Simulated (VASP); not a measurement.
# MnO2 (P-3m1) in VASP: single point with PBE+U

Aim: the single point of MnO2 with PBE+U.

Everything below comes from runs of VASP 6.6.1. Logs are shortened: lines on timing, memory, paths and dates and some standing lists are left out, and cuts for length are marked.

## (1) The cell of the first run

The structure is trigonal, space group P-3m1 (No. 164). Conventional cell: a = 2.751 Å, b = 2.751 Å, c = 4.439 Å, α = 90.00°, β = 90.00°, γ = 120.00°. Mn (site symmetry -3m) has 6 O at 1.94 Å within 2.6 Å. O (site symmetry 3m) has 3 Mn at 1.94 Å within 2.6 Å.

## (2) Single point, PBE+U, collinear spin, ferromagnetic start

The input, INCAR:

```
PREC = Accurate
ENCUT = 700
EDIFF = 1E-6
ISMEAR = 0
SIGMA = 0.05
LREAL = False
LASPH = True
NELM = 200
ALGO = Normal
ISIF = 2
LWAVE = False
LCHARG = False
ISPIN = 2
MAGMOM = 2.89 -0.01 -0.01
LORBIT = 11
LMAXMIX = 4
LDAU = True
LDAUTYPE = 2
LDAUL = 2 -1
LDAUU = 2 0
LDAUJ = 0 0
LDAUPRINT = 1
GGA = PE
NBANDS = 24
GGA_COMPAT = False
```

The input, KPOINTS:

```
regular mesh
0
Gamma
  8 8 4
```

The input, POSCAR:

```
MnO2
1.0
    2.7513669000      0.0000000000      0.0000000000
   -1.3756834500      2.3827536300      0.0000000000
    0.0000000000      0.0000000000      4.4385258500
Mn O
1 2
Direct
    0.0000000000      0.0000000000      0.0000000000
    0.3333333333      0.6666666667      0.2520000000
    0.6666666667      0.3333333333      0.7480000000
```

Potentials or basis: VASP PAW PBE potentials, release 64 (Mn_sv, O).

The run is started by

```
$ cat potpaw_PBE.64/Mn_sv/POTCAR potpaw_PBE.64/O/POTCAR > POTCAR
$ mpirun -np 1 vasp_std > vasp.out
```

OUTCAR:

```text
PREC = Accurate
   ENCUT = 700
   EDIFF = 1E-6
   ISMEAR = 0
   LREAL = False
   LASPH = True
   NELM = 200
   ISIF = 2
   ISPIN = 2
   LORBIT = 11
   GGA = PE

 ion  position               nearest neighbor table
   1  0.000  0.000  0.000-   2 1.94   3 1.94   3 1.94   2 1.94   3 1.94   2 1.94
   2  0.333  0.667  0.252-   1 1.94   1 1.94   1 1.94
   3  0.667  0.333  0.748-   1 1.94   1 1.94   1 1.94

  LATTYP: Found a hexagonal cell.
 ALAT       =     2.7513669000
 C/A-ratio  =     1.6132075479

  Lattice vectors:

 A1 = (   2.7513669000,   0.0000000000,   0.0000000000)
 A2 = (  -1.3756834500,   2.3827536300,   0.0000000000)
 A3 = (   0.0000000000,   0.0000000000,   4.4385258500)

Analysis of symmetry for initial positions (statically):
=====================================================================
 Subroutine PRICEL returns:
 Original cell was already a primitive cell.

 Routine SETGRP: Setting up the symmetry group for a
 hexagonal supercell.

 Subroutine GETGRP returns: Found 12 space group operations
 (whereof 12 operations were pure point group operations)
 out of a pool of 24 trial point group operations.

The static configuration has the point symmetry D_3d.

Analysis of symmetry for dynamics (positions and initial velocities):
=====================================================================
 Subroutine PRICEL returns:
 Original cell was already a primitive cell.

 Routine SETGRP: Setting up the symmetry group for a
 hexagonal supercell.

 Subroutine GETGRP returns: Found 12 space group operations
 (whereof 12 operations were pure point group operations)
 out of a pool of 24 trial point group operations.

The dynamic configuration has the point symmetry D_3d.

Analysis of structural, dynamic, and magnetic symmetry:
=====================================================================
 Subroutine PRICEL returns:
 Original cell was already a primitive cell.

 Routine SETGRP: Setting up the symmetry group for a
 hexagonal supercell.

 Subroutine GETGRP returns: Found 12 space group operations
 (whereof 12 operations were pure point group operations)
 out of a pool of 24 trial point group operations.

The overall configuration has the point symmetry D_3d.

 Subroutine INISYM returns: Found 12 space group operations
 (whereof 12 operations are pure point group operations),
 and found     1 'primitive' translations

----------------------------------------------------------------------------------------

                                     Primitive cell

  volume of cell :      29.0982

  direct lattice vectors                    reciprocal lattice vectors
     2.751366900  0.000000000  0.000000000     0.363455706  0.209841250  0.000000000
    -1.375683450  2.382753630  0.000000000     0.000000000  0.419682500  0.000000000
     0.000000000  0.000000000  4.438525850     0.000000000  0.000000000  0.225300028

  length of vectors
     2.751366900  2.751366900  4.438525850     0.419682500  0.419682500  0.225300028

  position of ions in fractional coordinates (direct lattice)
     0.000000000  0.000000000  0.000000000
     0.333333333  0.666666667  0.252000000
     0.666666667  0.333333333  0.748000000

  ion indices of the primitive-cell ions
   primitive index   ion index
                 1           1
                 2           2
                 3           3

----------------------------------------------------------------------------------------

 KPOINTS: regular mesh

Automatic generation of k-mesh.
 Grid dimensions read from file:
 generate k-points for:    8    8    4

 Generating k-lattice:

  Cartesian coordinates                     Fractional coordinates (reciprocal lattice)
     0.045431963  0.026230156  0.000000000     0.125000000  0.000000000  0.000000000
     0.000000000  0.052460312  0.000000000     0.000000000  0.125000000  0.000000000
     0.000000000  0.000000000  0.056325007     0.000000000  0.000000000  0.250000000

  Length of vectors
     0.052460312  0.052460312  0.056325007

  Shift w.r.t. Gamma in fractional coordinates (k-lattice)
     0.000000000  0.000000000  0.000000000

 Subroutine IBZKPT returns following result:
 ===========================================

 Found     35 irreducible k-points:

 Following reciprocal coordinates:
            Coordinates               Weight
  0.000000  0.000000  0.000000      1.000000
  0.125000 -0.000000  0.000000      6.000000
  0.250000 -0.000000  0.000000      6.000000
  0.375000 -0.000000  0.000000      6.000000
  0.500000 -0.000000  0.000000      3.000000
  0.125000  0.125000  0.000000      6.000000
[... 16 lines left out ...]
 -0.125000  0.500000  0.250000     12.000000
  0.250000  0.250000  0.250000     12.000000
 [... further k-points ...]
   k-points           NKPTS =     35   k-points in BZ     NKDIM =     35   number of bands    NBANDS=     24
   number of dos      NEDOS =    301   number of ions     NIONS =      3
   total plane-waves  NPLWV =  23040
   dimension x,y,z NGX =    24 NGY =   24 NGZ =   40
   dimension x,y,z NGXF=    48 NGYF=   48 NGZF=   80
   ions per type =               1   2
   NGX,Y,Z   is equivalent  to a cutoff of  14.50, 14.50, 14.98 a.u.
   NGXF,Y,Z  is equivalent  to a cutoff of  29.00, 29.00, 29.96 a.u.
 SYSTEM =  unknown system
   PREC   = accura    normal or accurate (medium, high low for compatibility)
   ISTART =      0    job   : 0-new  1-cont  2-samecut
   ICHARG =      2    charge: 1-file 2-atom 10-const
   ISPIN  =      2    spin polarized calculation?
   LNONCOLLINEAR =      F non collinear calculations
   LSORBIT =      F    spin-orbit coupling
   LASPH  =      T    aspherical Exc in radial PAW
   ENCUT  =  700.0 eV  51.45 Ry    7.17 a.u.   5.94  5.94  9.58*2*pi/ulx,y,z
   NELM   =    200;   NELMIN=  2; NELMDL= -5     # of ELM steps
   EDIFF  = 0.1E-05   stopping-criterion for ELM
   LREAL  =      F    real-space projection
   EDIFFG = 0.1E-04   stopping-criterion for IOM
   NSW    =      0    number of steps for IOM
   IBRION =     -1    ionic relax: 0-MD 1-quasi-New 2-CG
   NFREE  =      0    steps in history (QN), initial steepest desc. (CG)
   ISIF   =      2    stress and relaxation
   ISYM   =      2    0-nonsym 1-usesym 2-fastsym
   POTIM  = 0.5000    time-step for ionic-motion
   TEBEG  =    0.0;   TEEND  =   0.0 temperature during run
   PSTRESS=    0.0 pullay stress
   NELECT =      27.0000    total number of electrons
   NUPDOWN=      -1.0000    fix difference up-down
   EMIN   =  10.00;   EMAX   =-10.00  energy-range for DOS
   EFERMI =   0.00;   METHOD = LEGACY
   ISMEAR =     0;   SIGMA  =   0.05  broadening in eV -4-tet -1-fermi 0-gaus
   EFERMI_NEDOS =   21; number of points for ismear=-14 and -15
   IALGO  =     38    algorithm
   IMIX   =      4    mixing-type and parameters
     AMIX     =   0.40;   BMIX     =  1.00
     AMIX_MAG =   1.60;   BMIX_MAG =  1.00
  volume/ion in A,a.u.               =       9.70        65.45
  Fermi-wavevector in a.u.,A,eV,Ry     =   1.596764  3.017446 34.690148  2.549654
  Thomas-Fermi vector in A             =   2.694475
   LORBIT       =     11    0 simple, 1 ext, 2 COOP (PROOUT), +10 PAW based schemes
 LDA+U is selected, type is set to LDAUTYPE =  2
   angular momentum for each species LDAUL =     2   -1
   U (eV)           for each species LDAUU =   2.0  0.0
   J (eV)           for each species LDAUJ =   0.0  0.0
   GGA     = PE    functional components
   LHFCALC =     F    Hartree Fock is set to
   AEXX    =    0.0000 exact exchange contribution
   IVDW    =     0    specifies the selected vdW correction
   LEPSILON=     F    determine dielectric tensor
   LRPA    =     F    only Hartree local field effects (RPA)
 spin polarized calculation
 Gauss-broadening in eV      SIGMA  =   0.05
  energy-cutoff  :      700.00
  volume of cell :       29.10
 maximum number of plane-waves:      1237
   NGX = 11   NGY = 11   NGZ = 19

atom =   1  type =  1  l = 2

 onsite density matrix

spin component  1

  0.7685  0.0000 -0.0000  0.2160 -0.0000
  0.0000  0.5983 -0.0000  0.0000  0.2160
 -0.0000 -0.0000  0.9194 -0.0000 -0.0000
  0.2160  0.0000 -0.0000  0.5983  0.0000
 -0.0000  0.2160 -0.0000  0.0000  0.7685

spin component  2

  0.1628 -0.0000 -0.0000 -0.0922  0.0000
 -0.0000  0.2078  0.0000  0.0000 -0.0922
 -0.0000  0.0000  0.0848  0.0000 -0.0000
 -0.0922  0.0000  0.0000  0.2078 -0.0000
  0.0000 -0.0922 -0.0000 -0.0000  0.1628

 occupancies and eigenvectors

  o =  0.0848  v =  0.0000  0.0000  0.0000  0.0000  0.0000 -0.0000  0.0000  1.0000 -0.0000  0.0000      0.0000  0.0000  0.0000  0.0000  0.0000  0.0000  0.0000  0.0000  0.0000  0.0000
  o =  0.0904  v =  0.0000  0.0000  0.0000  0.0000  0.0000 -0.0000  0.6176 -0.0000 -0.0000  0.7865      0.0000  0.0000  0.0000  0.0000  0.0000  0.0000  0.0000  0.0000  0.0000  0.0000
  o =  0.0904  v =  0.0000  0.0000  0.0000  0.0000  0.0000  0.7865  0.0000 -0.0000  0.6176  0.0000      0.0000  0.0000  0.0000  0.0000  0.0000  0.0000  0.0000  0.0000  0.0000  0.0000
  o =  0.2801  v =  0.0000  0.0000  0.0000  0.0000  0.0000 -0.0000 -0.7865 -0.0000  0.0000  0.6176      0.0000  0.0000  0.0000  0.0000  0.0000  0.0000  0.0000  0.0000  0.0000  0.0000
  o =  0.2801  v =  0.0000  0.0000  0.0000  0.0000  0.0000 -0.6176  0.0000  0.0000  0.7865 -0.0000      0.0000  0.0000  0.0000  0.0000  0.0000  0.0000  0.0000  0.0000  0.0000  0.0000
  o =  0.4513  v =  0.0000  0.8266 -0.0000 -0.0000 -0.5628  0.0000  0.0000  0.0000  0.0000  0.0000      0.0000  0.0000  0.0000  0.0000  0.0000  0.0000  0.0000  0.0000  0.0000  0.0000
  o =  0.4513  v = -0.5628  0.0000 -0.0000  0.8266 -0.0000  0.0000  0.0000  0.0000  0.0000  0.0000      0.0000  0.0000  0.0000  0.0000  0.0000  0.0000  0.0000  0.0000  0.0000  0.0000
  o =  0.9156  v =  0.0000 -0.5628 -0.0000 -0.0000 -0.8266  0.0000  0.0000  0.0000  0.0000  0.0000      0.0000  0.0000  0.0000  0.0000  0.0000  0.0000  0.0000  0.0000  0.0000  0.0000
  o =  0.9156  v = -0.8266  0.0000  0.0000 -0.5628  0.0000  0.0000  0.0000  0.0000  0.0000  0.0000      0.0000  0.0000  0.0000  0.0000  0.0000  0.0000  0.0000  0.0000  0.0000  0.0000
  o =  0.9194  v =  0.0000 -0.0000  1.0000  0.0000 -0.0000  0.0000  0.0000  0.0000  0.0000  0.0000      0.0000  0.0000  0.0000  0.0000  0.0000  0.0000  0.0000  0.0000  0.0000  0.0000

 number of electron      27.0000001 magnetization       3.0006145

 Free energy of the ion-electron system (eV)
  ---------------------------------------------------
  ext. energy  EPLUGINS =         0.00000000
  ---------------------------------------------------
  free energy    TOTEN  =       -22.10447491 eV

  energy without entropy =      -22.10447491  energy(sigma->0) =      -22.10447491

 E-fermi :   5.6476     XC(G=0): -11.7605

 val. band max:        5.3461823517   @ k =   0.1250   0.1250   0.5000
 cond. band min:       6.7412162878   @ k =   0.5000  -0.0000   0.5000
 fundamental gap:      1.3950339362
 Fermi energy:         5.6475668706

 spin component 1

 k-point     1 :       0.0000    0.0000    0.0000
  band No.  band energies     occupation
      1     -76.0982      1.00000
      2     -44.7435      1.00000
      3     -44.6942      1.00000
      4     -44.6942      1.00000
      5     -13.7032      1.00000
      6     -11.7089      1.00000
[... 637 lines left out ...]
     23      24.5047      0.00000
     24      25.3618      0.00000

 [... further k-points ...]

 spin component 2

 k-point     1 :       0.0000    0.0000    0.0000
  band No.  band energies     occupation
      1     -72.7826      1.00000
      2     -41.4918      1.00000
      3     -41.4464      1.00000
      4     -41.4464      1.00000
      5     -13.6147      1.00000
      6     -11.6721      1.00000
[... 637 lines left out ...]
     23      24.7730      0.00000
     24      26.1653      0.00000

 [... further k-points ...]

------------------------ aborting loop because EDIFF is reached ----------------------------------------

  FORCE on cell =-STRESS in cart. coord.  units (eV):
  Direction    XX          YY          ZZ          XY          YZ          ZX
  --------------------------------------------------------------------------------------
  -------------------------------------------------------------------------------------
  Total        2.3001248      2.3001248     -3.2707875     -0.0000000      0.0000000      0.0000000
  in kB      126.6471941    126.6471940   -180.0928671     -0.0000000      0.0000000      0.0000000
  external PRESSURE =      24.4005070 kB  Pullay stress =       0.0000000 kB

 VOLUME and BASIS-vectors are now :
 -----------------------------------------------------------------------------
  energy-cutoff  :      700.00
  volume of cell :       29.10
      direct lattice vectors                 reciprocal lattice vectors
     2.751366900  0.000000000  0.000000000     0.363455706  0.209841250  0.000000000
    -1.375683450  2.382753630  0.000000000     0.000000000  0.419682500  0.000000000
     0.000000000  0.000000000  4.438525850     0.000000000  0.000000000  0.225300028

 POSITION                                       TOTAL-FORCE (eV/Angst)
 -----------------------------------------------------------------------------------
      0.00000      0.00000      0.00000         0.000000      0.000000     -0.000000
     -0.00000      1.58850      1.11851         0.000000     -0.000000     -2.341225
      1.37568      0.79425      3.32002        -0.000000      0.000000      2.341225
 -----------------------------------------------------------------------------------
    total drift:                                0.000000     -0.000000      0.000000

  FREE ENERGIE OF THE ION-ELECTRON SYSTEM (eV)
  ---------------------------------------------------
  free  energy   TOTEN  =       -22.1044749052 eV

  energy  without entropy=      -22.1044749052  energy(sigma->0) =      -22.10447491

 total charge

# of ion       s       p       d       tot
------------------------------------------
    1        2.201   6.107   4.454  12.762
    2        1.588   3.371   0.000   4.959
    3        1.588   3.371   0.000   4.959
--------------------------------------------------
tot          5.377  12.848   4.454  22.680

 magnetization (x)

# of ion       s       p       d       tot
------------------------------------------
    1        0.020   0.015   2.820   2.855
    2        0.004   0.001   0.000   0.004
    3        0.004   0.001   0.000   0.004
--------------------------------------------------
tot          0.028   0.016   2.820   2.864
```

It took 48 s on 1 thread of Intel Xeon Platinum 8488C (Sapphire Rapids), shared host; peak memory 0.2 GiB.

What came out:

```yaml
Free_energy: -22.1045 eV
Pressure: 2.4 GPa
Largest_force: 2.341 eV/Å
Band_gap_on_the_k_mesh: 1.40 eV (least direct gap 1.84 eV)
Net_moment: 3.00 μB per cell
Site_moments: Mn +2.85; O +0.00 μB
Valence_electrons_inside_the_program's_atomic_spheres: Mn 12.76; O 4.96
```

Forces on the atoms (eV/Å):
```
Mn   0.000  0.000  0.000
O    0.000  0.000 -2.341
O    0.000  0.000  2.341
```

Stress tensor (GPa, compression positive):
```
 12.66   0.00   0.00
  0.00  12.66   0.00
  0.00   0.00 -18.01
```

Levels at points of the mesh, in eV from the valence-band top:
Spin up:
```csv
k point,band 12,band 13,band 14,band 15,band 16,band 17,band 18,band 19
"(0.00, 0.00, 0.00)",-1.34,-0.55,-0.55,-0.29,2.66,2.66,7.62,11.10
"(0.50, 0.00, 0.00)",-2.12,-2.08,-1.95,-1.02,2.59,2.87,11.29,14.25
"(0.00, 0.00, 0.50)",-2.60,-0.71,-0.71,-0.45,2.82,2.82,9.31,10.74
"(0.50, 0.00, 0.50)",-2.09,-1.62,-1.30,-1.21,2.60,2.69,10.74,13.62
```
Spin down:
| k point | band 8 | band 9 | band 10 | band 11 | band 12 | band 13 | band 14 | band 15 | band 16 | band 17 |
| --- | --- | --- | --- | --- | --- | --- | --- | --- | --- | --- |
| (0.00, 0.00, 0.00) | -3.54 | -3.54 | -0.55 | -0.55 | -0.23 | 1.88 | 1.88 | 2.68 | 4.09 | 4.09 |
| (0.50, 0.00, 0.00) | -3.73 | -3.23 | -3.06 | -2.49 | -1.88 | 1.50 | 2.92 | 3.39 | 4.34 | 4.49 |
| (0.00, 0.00, 0.50) | -3.48 | -3.48 | -2.56 | -0.70 | -0.70 | 1.87 | 1.87 | 3.02 | 4.24 | 4.24 |
| (0.50, 0.00, 0.50) | -4.61 | -3.43 | -2.93 | -1.55 | -1.19 | 1.40 | 2.91 | 3.33 | 4.30 | 4.42 |

Eigenvalues of the final occupation matrices:
```
    site  spin  trace               eigenvalues
site 1 d     1   3.65  0.45 0.45 0.92 0.92 0.92
site 1 d     2   0.83  0.08 0.09 0.09 0.28 0.28
```

Caveat: the stress differs along the axes, from -18 to 13 GPa; a cell with one magnetic atom can't hold antiferromagnetic order, which such compounds often take; forces of over 1 eV/Å act on the atoms, so gaps and moduli don't describe the material at rest. A k mesh can miss the band edges.
